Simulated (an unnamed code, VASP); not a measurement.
Two plane-wave programs on Rh

```
Rh
1.0
     0.00000    1.95860    1.84450
     1.95860    0.00000    1.84450
     1.95860    1.95860    0.00000
Rh
1
Direct
  0.00000 0.00000 0.00000
```

Change from the starting cell: strain +0.030 along x and y, -0.030 along z, atoms carried along.

Alike in both runs: task single point; functional r2SCAN; k mesh 22 × 22 × 22; occupations gaussian, width 0.15 eV; no spin polarisation.

```csv
,VASP,unnamed code
version,VASP 6.6.1,unnamed code
potentials or method,"VASP PAW PBE potentials, release 64 (Rh_pv)","scalar-relativistic, plane waves, PAW"
plane-wave cutoff (eV),520,500
valence electrons in the cell,15,17
```

The unnamed code gave:

* gap on the k mesh at the Fermi level (eV): none
* pressure (GPa): -7.5
* traceless stress, the component that is largest in VASP (GPa): 8.43

Question: What did VASP give for the same quantities?

Answer: gap on the k mesh at the Fermi level (eV): none; pressure (GPa): -6.5; traceless stress, the component that is largest in VASP (GPa): 8.47.

VASP's potentials were made for PBE, not for r2SCAN. A gap of «none» marks a metal or a gap that the smearing closes. The functional is the same, so the differences come from potentials, cutoffs and numerics. VASP's potentials hold 15 valence electrons a cell and the unnamed code's 17, so a difference there can come from the potentials and not from the codes.

Run times:

- unnamed code: 15 s of wall time on 1 thread of an Intel Xeon at 2.7 GHz, started by `dft run input.yaml --threads 1 --pin off --max-ram 2560MiB --backend cpu --events-out ev --progress --plain --runs-dir out`.

Each time is that of a single run on a shared host, so it is rough. A time includes anything else that the run computed. The unnamed code was a development build.
